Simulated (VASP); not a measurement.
# BaO (Fm-3m) in VASP: notebook

Runs on BaO. Level: LDA. Tasks: single point, relaxation of the atoms.

Program: VASP 6.6.1. These are calculated values, not measurements. Logs are shortened: lines on timing, memory, paths and dates and some standing lists are left out, and cuts for length are marked.

**1. The cell of the first run**

The structure is cubic, space group Fm-3m (No. 225). Conventional cell: a = 5.544 Å, b = 5.544 Å, c = 5.544 Å, α = 90.00°, β = 90.00°, γ = 90.00°. Within 3.7 Å of Ba (site symmetry m-3m) lie 6 O at 2.77 Å. Within 3.7 Å of O (site symmetry m-3m) lie 6 Ba at 2.77 Å.

**2. Single point, LDA (strained cell)**

INCAR reads:

```
PREC = Accurate
ENCUT = 600
EDIFF = 1E-6
ISMEAR = 0
SIGMA = 0.02
LREAL = F
LASPH = T
NELM = 120
ALGO = Normal
ISIF = 2
LWAVE = F
LCHARG = F
GGA = CA
NBANDS = 15
GGA_COMPAT = F
```

KPOINTS reads:

```
regular mesh
0
Gamma
  8 8 8
```

POSCAR reads:

```
BaO
1.0
    0.0000000000      2.7718419904      2.7718419904
    2.7718419904      0.0000000000      2.7718419904
    2.7718419904      2.7718419904      0.0000000000
Ba O
1 1
Direct
    0.0000000000      0.0000000000      0.0000000000
    0.5000000000      0.5000000000      0.5000000000
```

Potentials or basis: VASP PAW LDA potentials, release 64 (Ba_sv, O).

Launch:

```bash
$ cat potpaw_LDA.64/Ba_sv/POTCAR potpaw_LDA.64/O/POTCAR > POTCAR
$ mpirun -np 1 vasp_std > vasp.out
```

OUTCAR:

```text
PREC = Accurate
   ENCUT = 600
   EDIFF = 1E-6
   ISMEAR = 0
   LREAL = F
   LASPH = T
   NELM = 120
   ISIF = 2
   GGA = CA

 ion  position               nearest neighbor table
   1  0.000  0.000  0.000-   2 2.77   2 2.77   2 2.77   2 2.77   2 2.77   2 2.77
   2  0.500  0.500  0.500-   1 2.77   1 2.77   1 2.77   1 2.77   1 2.77   1 2.77

  LATTYP: Found a face centered cubic cell.
 ALAT       =     5.5436839808

  Lattice vectors:

 A1 = (   0.0000000000,   2.7718419904,   2.7718419904)
 A2 = (   2.7718419904,   0.0000000000,   2.7718419904)
 A3 = (   2.7718419904,   2.7718419904,   0.0000000000)

Analysis of symmetry for initial positions (statically):
=====================================================================
 Subroutine PRICEL returns:
 Original cell was already a primitive cell.

 Routine SETGRP: Setting up the symmetry group for a
 face centered cubic supercell.

 Subroutine GETGRP returns: Found 48 space group operations
 (whereof 48 operations were pure point group operations)
 out of a pool of 48 trial point group operations.

The static configuration has the point symmetry O_h .

Analysis of symmetry for dynamics (positions and initial velocities):
=====================================================================
 Subroutine PRICEL returns:
 Original cell was already a primitive cell.

 Routine SETGRP: Setting up the symmetry group for a
 face centered cubic supercell.

 Subroutine GETGRP returns: Found 48 space group operations
 (whereof 48 operations were pure point group operations)
 out of a pool of 48 trial point group operations.

The dynamic configuration has the point symmetry O_h .

 Subroutine INISYM returns: Found 48 space group operations
 (whereof 48 operations are pure point group operations),
 and found     1 'primitive' translations

----------------------------------------------------------------------------------------

                                     Primitive cell

  volume of cell :      42.5927

  direct lattice vectors                    reciprocal lattice vectors
     0.000000000  2.771841990  2.771841990    -0.180385463  0.180385463  0.180385463
     2.771841990  0.000000000  2.771841990     0.180385463 -0.180385463  0.180385463
     2.771841990  2.771841990  0.000000000     0.180385463  0.180385463 -0.180385463

  length of vectors
     3.919976536  3.919976536  3.919976536     0.312436786  0.312436786  0.312436786

  position of ions in fractional coordinates (direct lattice)
     0.000000000  0.000000000  0.000000000
     0.500000000  0.500000000  0.500000000

  ion indices of the primitive-cell ions
   primitive index   ion index
[... 87 lines left out ...]
   EMIN   =  10.00;   EMAX   =-10.00  energy-range for DOS
   EFERMI =   0.00;   METHOD = LEGACY
   ISMEAR =     0;   SIGMA  =   0.02  broadening in eV -4-tet -1-fermi 0-gaus
   EFERMI_NEDOS =   21; number of points for ismear=-14 and -15
   IALGO  =     38    algorithm
   IMIX   =      4    mixing-type and parameters
     AMIX     =   0.40;   BMIX     =  1.00
     AMIX_MAG =   1.60;   BMIX_MAG =  1.00
  volume/ion in A,a.u.               =      21.30       143.71
  Fermi-wavevector in a.u.,A,eV,Ry     =   1.181235  2.232211 18.984433  1.395316
  Thomas-Fermi vector in A             =   2.317512
   LORBIT       =      0    0 simple, 1 ext, 2 COOP (PROOUT), +10 PAW based schemes
   GGA     = CA    functional components
   LHFCALC =     F    Hartree Fock is set to
   AEXX    =    0.0000 exact exchange contribution
   IVDW    =     0    specifies the selected vdW correction
   LEPSILON=     F    determine dielectric tensor
   LRPA    =     F    only Hartree local field effects (RPA)
 non-spin polarized calculation
 Gauss-broadening in eV      SIGMA  =   0.02
  energy-cutoff  :      600.00
  volume of cell :       42.59
 maximum number of plane-waves:      1433
   NGX = 15   NGY = 15   NGZ = 15

 number of electron      16.0000000 magnetization

 Free energy of the ion-electron system (eV)
  ---------------------------------------------------
  ext. energy  EPLUGINS =         0.00000000
  ---------------------------------------------------
  free energy    TOTEN  =       -13.10067710 eV

  energy without entropy =      -13.10067710  energy(sigma->0) =      -13.10067710

 E-fermi :   1.6067     XC(G=0): -10.0581

 val. band max:        1.5129506613   @ k =   0.5000   0.5000   0.0000
 cond. band min:       3.3483111209   @ k =   0.5000   0.5000   0.0000
 fundamental gap:      1.8353604596
 Fermi energy:         1.6066832916

 k-point     1 :       0.0000    0.0000    0.0000
  band No.  band energies     occupation
      1     -24.2307      2.00000
      2     -13.1707      2.00000
      3      -8.7488      2.00000
      4      -8.7488      2.00000
      5      -8.7488      2.00000
      6       1.1575      2.00000
      7       1.1575      2.00000
      8       1.1575      2.00000
      9       4.8309      0.00000
     10       6.1198      0.00000
     11       6.1198      0.00000
     12       6.1198      0.00000
     13       8.4278      0.00000
     14       8.4278      0.00000
[... 401 lines left out ...]
      2     -13.7706      2.00000
      3      -9.3954      2.00000
      4      -9.3787      2.00000
      5      -8.8502      2.00000
      6      -0.0670      2.00000
      7       0.5628      2.00000
      8       0.6358      2.00000
      9       6.2553      0.00000
     10       6.8617      0.00000
     11       9.3195      0.00000
     12       9.3489      0.00000
     13      11.5869      0.00000
     14      13.1513      0.00000
     15      13.4349      0.00000

 [... further k-points ...]

------------------------ aborting loop because EDIFF is reached ----------------------------------------

  FORCE on cell =-STRESS in cart. coord.  units (eV):
  Direction    XX          YY          ZZ          XY          YZ          ZX
  --------------------------------------------------------------------------------------
  -------------------------------------------------------------------------------------
  Total       -0.7397960     -0.7397960     -0.7397960      0.0000000     -0.0000000      0.0000000
  in kB      -27.8283314    -27.8283314    -27.8283314      0.0000000     -0.0000000      0.0000000
  external PRESSURE =     -27.8283314 kB  Pullay stress =       0.0000000 kB

 VOLUME and BASIS-vectors are now :
 -----------------------------------------------------------------------------
  energy-cutoff  :      600.00
  volume of cell :       42.59
      direct lattice vectors                 reciprocal lattice vectors
     0.000000000  2.771841990  2.771841990    -0.180385463  0.180385463  0.180385463
     2.771841990  0.000000000  2.771841990     0.180385463 -0.180385463  0.180385463
     2.771841990  2.771841990  0.000000000     0.180385463  0.180385463 -0.180385463

 POSITION                                       TOTAL-FORCE (eV/Angst)
 -----------------------------------------------------------------------------------
      0.00000      0.00000      0.00000        -0.000000      0.000000      0.000000
      2.77184      2.77184      2.77184         0.000000     -0.000000     -0.000000
 -----------------------------------------------------------------------------------
    total drift:                                0.000000     -0.000000      0.000000

  FREE ENERGIE OF THE ION-ELECTRON SYSTEM (eV)
  ---------------------------------------------------
  free  energy   TOTEN  =       -13.1006771029 eV

  energy  without entropy=      -13.1006771029  energy(sigma->0) =      -13.10067710
```

Run time: 12 s. Hardware: 1 thread of Intel Xeon Platinum 8375C at 2.90GHz (Ice Lake), shared host; peak memory 0.16 GiB.

Results:

```yaml
Free_energy: -13.1007 eV
Pressure: -2.8 GPa
Band_gap_on_the_k_mesh: 1.84 eV
```

Caveat: the cell differs from its parent crystal (strained cell); spin-orbit coupling is left out, which moves the levels of the heavy elements. A k mesh can miss the band edges.

**3. Relaxation of the atoms, LDA (strained cell)**

INCAR reads:

```
SYSTEM = BaO
PREC = Accurate ; ENCUT = 520
EDIFF = 1E-7 ; ISMEAR = 0
SIGMA = 0.02 ; LREAL = .FALSE.
LASPH = .TRUE. ; NELM = 120
ALGO = Normal ; ISIF = 2
LWAVE = .FALSE. ; LCHARG = .FALSE.
GGA = CA ; IBRION = 2
NSW = 60 ; EDIFFG = -0.002
GGA_COMPAT = .FALSE. ; NELMIN = 4
```

KPOINTS reads:

```
Automatic mesh
0
G
  8 8 8
  0 0 0
```

POSCAR is that of step 2.

Potentials or basis: VASP PAW LDA potentials, release 64 (Ba_sv, O).

Launch:

```bash
$ cat potpaw_LDA.64/Ba_sv/POTCAR potpaw_LDA.64/O/POTCAR > POTCAR
$ mpirun -np 1 vasp_std > vasp.out
```

OUTCAR:

```text
SYSTEM = BaO
   PREC = Accurate
   ENCUT = 520
   EDIFF = 1E-7
   ISMEAR = 0
   LREAL = .FALSE.
   LASPH = .TRUE.
   NELM = 120
   ISIF = 2
   GGA = CA
   IBRION = 2
   NSW = 60
   EDIFFG = -0.002
   NELMIN = 4

 ion  position               nearest neighbor table
   1  0.000  0.000  0.000-   2 2.77   2 2.77   2 2.77   2 2.77   2 2.77   2 2.77
   2  0.500  0.500  0.500-   1 2.77   1 2.77   1 2.77   1 2.77   1 2.77   1 2.77

  LATTYP: Found a face centered cubic cell.
 ALAT       =     5.5436839808

  Lattice vectors:

 A1 = (   0.0000000000,   2.7718419904,   2.7718419904)
 A2 = (   2.7718419904,   0.0000000000,   2.7718419904)
 A3 = (   2.7718419904,   2.7718419904,   0.0000000000)

Analysis of symmetry for initial positions (statically):
=====================================================================
 Subroutine PRICEL returns:
 Original cell was already a primitive cell.

 Routine SETGRP: Setting up the symmetry group for a
 face centered cubic supercell.

 Subroutine GETGRP returns: Found 48 space group operations
[... 180 lines left out ...]
      5      -8.7485      2.00000
      6       1.1586      2.00000
      7       1.1586      2.00000
      8       1.1586      2.00000
      9       4.8312      0.00000
     10       6.1199      0.00000
     11       6.1199      0.00000
     12       6.1199      0.00000
[... 331 lines left out ...]
 k-point    24 :      -0.3750    0.2500    0.1250
  band No.  band energies     occupation
      1     -23.9308      2.00000
      2     -13.7697      2.00000
      3      -9.3951      2.00000
      4      -9.3783      2.00000
      5      -8.8498      2.00000
      6      -0.0659      2.00000
      7       0.5638      2.00000
      8       0.6369      2.00000
      9       6.2558      0.00000
     10       6.8619      0.00000
     11       9.3199      0.00000
     12       9.3492      0.00000

 [... further k-points ...]

------------------------ aborting loop because EDIFF is reached ----------------------------------------

  FORCE on cell =-STRESS in cart. coord.  units (eV):
  Direction    XX          YY          ZZ          XY          YZ          ZX
  --------------------------------------------------------------------------------------
  -------------------------------------------------------------------------------------
  Total       -0.7175579     -0.7175579     -0.7175579      0.0000000      0.0000000      0.0000000
  in kB      -26.9918192    -26.9918192    -26.9918192      0.0000000      0.0000000      0.0000000
  external PRESSURE =     -26.9918192 kB  Pullay stress =       0.0000000 kB

 VOLUME and BASIS-vectors are now :
 -----------------------------------------------------------------------------
  energy-cutoff  :      520.00
  volume of cell :       42.59
      direct lattice vectors                 reciprocal lattice vectors
     0.000000000  2.771841990  2.771841990    -0.180385463  0.180385463  0.180385463
     2.771841990  0.000000000  2.771841990     0.180385463 -0.180385463  0.180385463
     2.771841990  2.771841990  0.000000000     0.180385463  0.180385463 -0.180385463

 POSITION                                       TOTAL-FORCE (eV/Angst)
 -----------------------------------------------------------------------------------
      0.00000      0.00000      0.00000         0.000000      0.000000      0.000000
      2.77184      2.77184      2.77184        -0.000000     -0.000000     -0.000000
 -----------------------------------------------------------------------------------
    total drift:                                0.000000      0.000000      0.000000

  FREE ENERGIE OF THE ION-ELECTRON SYSTEM (eV)
  ---------------------------------------------------
  free  energy   TOTEN  =       -13.0988259535 eV

  energy  without entropy=      -13.0988259535  energy(sigma->0) =      -13.09882595

 reached required accuracy - stopping structural energy minimisation
```

OSZICAR:

```text
N       E                     dE             d eps       ncg     rms          rms(c)
DAV:   1     0.876482375198E+02    0.87648E+02   -0.81985E+03   696   0.125E+03
DAV:   2    -0.114326395861E+02   -0.99081E+02   -0.91607E+02  1032   0.228E+02
DAV:   3    -0.155990096177E+02   -0.41664E+01   -0.41405E+01   908   0.510E+01
DAV:   4    -0.156647592387E+02   -0.65750E-01   -0.65724E-01   892   0.643E+00
DAV:   5    -0.156668135405E+02   -0.20543E-02   -0.20543E-02   920   0.832E-01    0.936E+00
DAV:   6    -0.134118120559E+02    0.22550E+01   -0.13181E+01   800   0.268E+01    0.660E+00
DAV:   7    -0.131551438158E+02    0.25667E+00   -0.11579E+00   800   0.880E+00    0.217E+00
DAV:   8    -0.130981769113E+02    0.56967E-01   -0.11130E-01   788   0.335E+00    0.527E-01
DAV:   9    -0.130987073280E+02   -0.53042E-03   -0.59338E-03   968   0.625E-01    0.185E-01
DAV:  10    -0.130989043583E+02   -0.19703E-03   -0.11625E-03   812   0.312E-01    0.504E-02
DAV:  11    -0.130988254317E+02    0.78927E-04   -0.21551E-04   840   0.134E-01    0.104E-02
DAV:  12    -0.130988281264E+02   -0.26947E-05   -0.16995E-05   808   0.361E-02    0.821E-03
DAV:  13    -0.130988259874E+02    0.21390E-05   -0.78721E-06   868   0.224E-02    0.245E-03
DAV:  14    -0.130988259535E+02    0.33846E-07   -0.45041E-07   800   0.640E-03
   1 F= -.13098826E+02 E0= -.13098826E+02  d E =-.130988E+02
```

It took 13 s on 1 thread of Intel Xeon Platinum 8375C at 2.90GHz (Ice Lake), shared host; peak memory 0.15 GiB.

Results:

```yaml
Free_energy: -13.0988 eV
Pressure_after_relaxing: -2.7 GPa
Band_gap_on_the_k_mesh: 1.83 eV
```

Final structure:
```xyz
2
Lattice="0.0000 2.7718 2.7718 2.7718 0.0000 2.7718 2.7718 2.7718 0.0000" Properties=species:S:1:pos:R:3 pbc="T T T"
Ba    0.0000    0.0000    0.0000
O     2.7718    2.7718    2.7718
```

Levels at points of the mesh, in eV from the valence-band top:
```csv
k point,band 5,band 6,band 7,band 8,band 9,band 10,band 11,band 12
"(0.00, 0.00, 0.00)",-10.26,-0.36,-0.36,-0.36,3.32,4.61,4.61,4.61
"(0.50, 0.00, 0.00)",-10.39,-2.07,-1.50,-1.50,4.82,7.12,7.12,7.95
"(0.50, 0.50, 0.00)",-10.86,-0.16,-0.16,0.00,1.83,5.93,8.91,9.14
```

Caveat: the cell differs from its parent crystal (strained cell); the relaxation stopped at its first step, so nothing moved; spin-orbit coupling is left out, which moves the levels of the heavy elements. A k mesh can miss the band edges.
